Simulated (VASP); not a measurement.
# Zn (Fd-3m) in VASP: further runs

Zn is run at these levels: LDA; tasks: single point.

Program: VASP 6.6.1. These are calculated values, not measurements. Logs are shortened: lines on timing, memory, paths and dates and some standing lists are left out, and cuts for length are marked.

### Step 1. The cell of the first run

The structure is cubic, space group Fd-3m (No. 227). Conventional cell: a = 4.406 Å, b = 4.406 Å, c = 4.406 Å, α = 90.00°, β = 90.00°, γ = 90.00°. Within 2.5 Å of Zn (site symmetry -43m) lie 4 Zn at 1.91 Å.

This isn't the form of Zn at room conditions, which is hcp.

### Step 2. Single point, LDA (10.69 Å³/atom)

The input, INCAR:

```
PREC = Accurate
ENCUT = 500
EDIFF = 1E-6
ISMEAR = -1
SIGMA = 0.1
LREAL = False
LASPH = True
NELM = 120
ALGO = Normal
ISIF = 2
LWAVE = False
LCHARG = False
GGA = CA
NBANDS = 19
GGA_COMPAT = False
```

The input, KPOINTS:

```
regular mesh
0
Gamma
  13 13 13
```

The input, POSCAR:

```
Zn
1.0
    0.0000000000      2.2031172393      2.2031172393
    2.2031172393      0.0000000000      2.2031172393
    2.2031172393      2.2031172393      0.0000000000
Zn
2
Direct
   -0.1250000000     -0.1250000000     -0.1250000000
    0.1250000000      0.1250000000      0.1250000000
```

Potentials or basis: VASP PAW LDA potentials, release 64 (Zn).

On the command line:

```sh
> cat potpaw_LDA.64/Zn/POTCAR > POTCAR
> mpirun -np 1 vasp_std > vasp.out
```

OUTCAR:

```text
PREC = Accurate
   ENCUT = 500
   EDIFF = 1E-6
   ISMEAR = -1
   LREAL = False
   LASPH = True
   NELM = 120
   ISIF = 2
   GGA = CA

 ion  position               nearest neighbor table
   1  0.875  0.875  0.875-   2 1.91   2 1.91   2 1.91   2 1.91
   2  0.125  0.125  0.125-   1 1.91   1 1.91   1 1.91   1 1.91

  LATTYP: Found a face centered cubic cell.
 ALAT       =     4.4062344786

  Lattice vectors:

 A1 = (   0.0000000000,   2.2031172393,   2.2031172393)
 A2 = (   2.2031172393,   0.0000000000,   2.2031172393)
 A3 = (   2.2031172393,   2.2031172393,   0.0000000000)

Analysis of symmetry for initial positions (statically):
=====================================================================
 Subroutine PRICEL returns:
 Original cell was already a primitive cell.

 Routine SETGRP: Setting up the symmetry group for a
 face centered cubic supercell.

 Subroutine GETGRP returns: Found 48 space group operations
 (whereof 12 operations were pure point group operations)
 out of a pool of 48 trial point group operations.

The static configuration has the point symmetry D_3d.
 The point group associated with its full space group is O_h .

Analysis of symmetry for dynamics (positions and initial velocities):
=====================================================================
 Subroutine PRICEL returns:
 Original cell was already a primitive cell.

 Routine SETGRP: Setting up the symmetry group for a
 face centered cubic supercell.

 Subroutine GETGRP returns: Found 48 space group operations
 (whereof 12 operations were pure point group operations)
 out of a pool of 48 trial point group operations.

The dynamic configuration has the point symmetry D_3d.
 The point group associated with its full space group is O_h .

 Subroutine INISYM returns: Found 48 space group operations
 (whereof 12 operations are pure point group operations),
 and found     1 'primitive' translations

----------------------------------------------------------------------------------------

                                     Primitive cell

  volume of cell :      21.3867

  direct lattice vectors                    reciprocal lattice vectors
     0.000000000  2.203117239  2.203117239    -0.226951154  0.226951154  0.226951154
     2.203117239  0.000000000  2.203117239     0.226951154 -0.226951154  0.226951154
     2.203117239  2.203117239  0.000000000     0.226951154  0.226951154 -0.226951154

  length of vectors
     3.115678279  3.115678279  3.115678279     0.393090930  0.393090930  0.393090930

  position of ions in fractional coordinates (direct lattice)
     0.875000000  0.875000000  0.875000000
     0.125000000  0.125000000  0.125000000

  ion indices of the primitive-cell ions
   primitive index   ion index
                 1           1
                 2           2

----------------------------------------------------------------------------------------

 KPOINTS: regular mesh

Automatic generation of k-mesh.
 Grid dimensions read from file:
 generate k-points for:   13   13   13

 Generating k-lattice:

  Cartesian coordinates                     Fractional coordinates (reciprocal lattice)
    -0.017457781  0.017457781  0.017457781     0.076923077  0.000000000  0.000000000
     0.017457781 -0.017457781  0.017457781     0.000000000  0.076923077  0.000000000
     0.017457781  0.017457781 -0.017457781     0.000000000  0.000000000  0.076923077

  Length of vectors
     0.030237764  0.030237764  0.030237764

  Shift w.r.t. Gamma in fractional coordinates (k-lattice)
     0.000000000  0.000000000  0.000000000

 Subroutine IBZKPT returns following result:
 ===========================================

 Found     84 irreducible k-points:

 Following reciprocal coordinates:
            Coordinates               Weight
  0.000000  0.000000  0.000000      1.000000
  0.076923  0.000000  0.000000      8.000000
  0.153846  0.000000  0.000000      8.000000
  0.230769  0.000000  0.000000      8.000000
  0.307692  0.000000  0.000000      8.000000
  0.384615  0.000000  0.000000      8.000000
[... 16 lines left out ...]
  0.384615  0.153846  0.000000     24.000000
  0.461538  0.153846  0.000000     24.000000
 [... further k-points ...]
   k-points           NKPTS =     84   k-points in BZ     NKDIM =     84   number of bands    NBANDS=     19
   number of dos      NEDOS =    301   number of ions     NIONS =      2
   total plane-waves  NPLWV =  13824
   dimension x,y,z NGX =    24 NGY =   24 NGZ =   24
   dimension x,y,z NGXF=    48 NGYF=   48 NGZF=   48
   ions per type =               2
   NGX,Y,Z   is equivalent  to a cutoff of  12.81, 12.81, 12.81 a.u.
   NGXF,Y,Z  is equivalent  to a cutoff of  25.61, 25.61, 25.61 a.u.
 SYSTEM =  unknown system
   PREC   = accura    normal or accurate (medium, high low for compatibility)
   ISTART =      0    job   : 0-new  1-cont  2-samecut
   ICHARG =      2    charge: 1-file 2-atom 10-const
   ISPIN  =      1    spin polarized calculation?
   LNONCOLLINEAR =      F non collinear calculations
   LSORBIT =      F    spin-orbit coupling
   LASPH  =      T    aspherical Exc in radial PAW
   ENCUT  =  500.0 eV  36.75 Ry    6.06 a.u.   5.68  5.68  5.68*2*pi/ulx,y,z
   NELM   =    120;   NELMIN=  2; NELMDL= -5     # of ELM steps
   EDIFF  = 0.1E-05   stopping-criterion for ELM
   LREAL  =      F    real-space projection
   EDIFFG = 0.1E-04   stopping-criterion for IOM
   NSW    =      0    number of steps for IOM
   IBRION =     -1    ionic relax: 0-MD 1-quasi-New 2-CG
   NFREE  =      0    steps in history (QN), initial steepest desc. (CG)
   ISIF   =      2    stress and relaxation
   ISYM   =      2    0-nonsym 1-usesym 2-fastsym
   POTIM  = 0.5000    time-step for ionic-motion
   TEBEG  =    0.0;   TEEND  =   0.0 temperature during run
   PSTRESS=    0.0 pullay stress
   NELECT =      24.0000    total number of electrons
   NUPDOWN=      -1.0000    fix difference up-down
   EMIN   =  10.00;   EMAX   =-10.00  energy-range for DOS
   EFERMI =   0.00;   METHOD = LEGACY
   ISMEAR =    -1;   SIGMA  =   0.10  broadening in eV -4-tet -1-fermi 0-gaus
   EFERMI_NEDOS =   21; number of points for ismear=-14 and -15
   IALGO  =     38    algorithm
   IMIX   =      4    mixing-type and parameters
     AMIX     =   0.40;   BMIX     =  1.00
     AMIX_MAG =   1.60;   BMIX_MAG =  1.00
  volume/ion in A,a.u.               =      10.69        72.16
  Fermi-wavevector in a.u.,A,eV,Ry     =   1.701235  3.214868 39.377988  2.894200
  Thomas-Fermi vector in A             =   2.781225
   LORBIT       =      0    0 simple, 1 ext, 2 COOP (PROOUT), +10 PAW based schemes
   GGA     = CA    functional components
   LHFCALC =     F    Hartree Fock is set to
   AEXX    =    0.0000 exact exchange contribution
   IVDW    =     0    specifies the selected vdW correction
   LEPSILON=     F    determine dielectric tensor
   LRPA    =     F    only Hartree local field effects (RPA)
 non-spin polarized calculation
  energy-cutoff  :      500.00
  volume of cell :       21.39
 maximum number of plane-waves:       556
   NGX = 11   NGY = 11   NGZ = 11

 number of electron      23.9999990 magnetization

 Free energy of the ion-electron system (eV)
  ---------------------------------------------------
  ext. energy  EPLUGINS =         0.00000000
  ---------------------------------------------------
  free energy    TOTEN  =         3.12466446 eV

  energy without entropy =        3.13913834  energy(sigma->0) =        3.13190140

 E-fermi :   5.7486     XC(G=0): -13.6350

 val. band max:        5.7422763000   @ k =  -0.3077   0.4615   0.1538
 cond. band min:       5.8188878104   @ k =  -0.3846   0.3077   0.0769
 fundamental gap:      0.0766115105
 Fermi energy:         5.7485812041

 k-point     1 :       0.0000    0.0000    0.0000
  band No.  band energies     occupation
      1      -7.5834      2.00000
      2      -5.2608      2.00000
      3      -5.2608      2.00000
      4      -5.1944      2.00000
      5      -5.1944      2.00000
      6      -5.1944      2.00000
[... 11 lines left out ...]
     18      21.0394      0.00000
     19      21.3720      0.00000

 k-point     2 :       0.0769    0.0000    0.0000
  band No.  band energies     occupation
      1      -7.4425      2.00000
      2      -5.3668      2.00000
      3      -5.3668      2.00000
      4      -5.1863      2.00000
      5      -5.0613      2.00000
      6      -5.0613      2.00000
[... 11 lines left out ...]
     18      21.0628      0.00000
     19      22.2838      0.00000

 k-point     3 :       0.1538    0.0000    0.0000
  band No.  band energies     occupation
      1      -7.0341      2.00000
      2      -5.4523      2.00000
      3      -5.4523      2.00000
      4      -5.1547      2.00000
      5      -4.9094      2.00000
      6      -4.9094      2.00000
[... 11 lines left out ...]
     18      20.9536      0.00000
     19      21.8461      0.00000

 k-point     4 :       0.2308    0.0000    0.0000
  band No.  band energies     occupation
      1      -6.4198      2.00000
      2      -5.4806      2.00000
      3      -5.4806      2.00000
      4      -5.0766      2.00000
      5      -4.8137      2.00000
      6      -4.8137      2.00000
[... 11 lines left out ...]
     18      20.7059      0.00000
     19      22.4863      0.00000

 k-point     5 :       0.3077    0.0000    0.0000
  band No.  band energies     occupation
      1      -5.7808      2.00000
      2      -5.4503      2.00000
      3      -5.4503      2.00000
      4      -4.9234      2.00000
      5      -4.8109      2.00000
      6      -4.8109      2.00000
[... 11 lines left out ...]
     18      20.4571      0.00000
     19      24.2898      0.00000
[... 334 lines left out ...]
      2      -5.7388      2.00000
      3      -5.2063      2.00000
      4      -5.1603      2.00000
      5      -4.9367      2.00000
      6      -4.5388      2.00000
[... 11 lines left out ...]
     18      23.1860      0.00000
     19      24.2855      0.00000

 k-point    22 :       0.3077    0.1538    0.0000
  band No.  band energies     occupation
      1      -5.8005      2.00000
      2      -5.7452      2.00000
      3      -5.2144      2.00000
      4      -5.0466      2.00000
      5      -4.8526      2.00000
      6      -4.4480      2.00000
[... 11 lines left out ...]
     18      22.8533      0.00000
     19      23.6968      0.00000

 k-point    23 :       0.3846    0.1538    0.0000
  band No.  band energies     occupation
      1      -5.7321      2.00000
      2      -5.4442      2.00000
      3      -5.2138      2.00000
      4      -4.8192      2.00000
      5      -4.7583      2.00000
      6      -4.4572      2.00000
[... 11 lines left out ...]
     18      22.7901      0.00000
     19      23.2909      0.00000

 k-point    24 :       0.4615    0.1538    0.0000
  band No.  band energies     occupation
      1      -5.6840      2.00000
      2      -5.3061      2.00000
      3      -5.2527      2.00000
      4      -4.7760      2.00000
      5      -4.6270      2.00000
      6      -4.5355      2.00000
[... 11 lines left out ...]
     18      23.0065      0.00000
     19      23.5331      0.00000

 [... further k-points ...]

------------------------ aborting loop because EDIFF is reached ----------------------------------------

  FORCE on cell =-STRESS in cart. coord.  units (eV):
  Direction    XX          YY          ZZ          XY          YZ          ZX
  --------------------------------------------------------------------------------------
  -------------------------------------------------------------------------------------
  Total       21.7821658     21.7821658     21.7821658      0.0000000      0.0000000     -0.0000000
  in kB     1631.8071036   1631.8071036   1631.8071036      0.0000000      0.0000000     -0.0000000
  external PRESSURE =    1631.8071036 kB  Pullay stress =       0.0000000 kB

 VOLUME and BASIS-vectors are now :
 -----------------------------------------------------------------------------
  energy-cutoff  :      500.00
  volume of cell :       21.39
      direct lattice vectors                 reciprocal lattice vectors
     0.000000000  2.203117239  2.203117239    -0.226951154  0.226951154  0.226951154
     2.203117239  0.000000000  2.203117239     0.226951154 -0.226951154  0.226951154
     2.203117239  2.203117239  0.000000000     0.226951154  0.226951154 -0.226951154

 POSITION                                       TOTAL-FORCE (eV/Angst)
 -----------------------------------------------------------------------------------
      3.85546      3.85546      3.85546        -0.000000     -0.000000     -0.000000
      0.55078      0.55078      0.55078         0.000000      0.000000      0.000000
 -----------------------------------------------------------------------------------
    total drift:                                0.000000      0.000000      0.000000

  FREE ENERGIE OF THE ION-ELECTRON SYSTEM (eV)
  ---------------------------------------------------
  free  energy   TOTEN  =         3.1246644594 eV

  energy  without entropy=        3.1391383367  energy(sigma->0) =        3.13190140
```

Wall time 25 s (1 thread of Intel Xeon 8481C, shared host); peak memory 0.14 GiB.

What came out:

```yaml
Free_energy: 3.1247 eV
Pressure: 163.2 GPa
Band_gap_on_the_k_mesh: zero (bands 12 and 13 overlap by 13.24 eV)
```

Levels at points of the mesh, in eV from the Fermi level:
| k point | band 9 | band 10 | band 11 | band 12 | band 13 | band 14 | band 15 | band 16 |
| --- | --- | --- | --- | --- | --- | --- | --- | --- |
| (0.00, 0.00, 0.00) | -8.91 | -7.75 | -7.75 | 10.77 | 10.77 | 10.77 | 11.32 | 11.32 |

Caveat: the cell stands under pressure.

### Step 3. Single point, LDA (12.40 Å³/atom)

This run uses another cell than the first one, of 12.40 Å³/atom.

The input, INCAR:

```
SYSTEM = Zn
  PREC = Accurate
  ENCUT = 500
  EDIFF = 1E-6
  ISMEAR = -1
  SIGMA = 0.1
  LREAL = .FALSE.
  LASPH = .TRUE.
  NELM = 120
  ALGO = Normal
  ISIF = 2
  LWAVE = .FALSE.
  LCHARG = .FALSE.
  GGA = CA
  NBANDS = 19
  GGA_COMPAT = .FALSE.
```

The input, KPOINTS:

```
Automatic mesh
0
G
  13 13 13
  0 0 0
```

The input, POSCAR:

```
Zn
1.0
    0.0000000000      2.3148540020      2.3148540020
    2.3148540020      0.0000000000      2.3148540020
    2.3148540020      2.3148540020      0.0000000000
Zn
2
Direct
   -0.1250000000     -0.1250000000     -0.1250000000
    0.1250000000      0.1250000000      0.1250000000
```

Potentials or basis: VASP PAW LDA potentials, release 64 (Zn).

On the command line:

```sh
> cat potpaw_LDA.64/Zn/POTCAR > POTCAR
> mpirun -np 1 vasp_std > vasp.out
```

Run time: 17 s. Hardware: 1 thread of Intel Xeon (Emerald Rapids), shared host; peak memory 0.14 GiB.

The run converged. Its results:

```
Free energy            : 0.4971 eV
Pressure               : 90.3 GPa
Band gap on the k mesh : zero (bands 12 and 13 overlap by 11.45 eV)
```

Levels at points of the mesh, in eV from the Fermi level:
```csv
k point,band 9,band 10,band 11,band 12,band 13,band 14,band 15,band 16
"(0.00, 0.00, 0.00)",-8.27,-7.41,-7.41,9.50,9.50,9.50,10.34,10.34
```

Caveat: the cell stands under pressure.

(Continued in part 2 of 2.)

The gap in the log of VASP goes by the Fermi energy; the results here count the filled bands.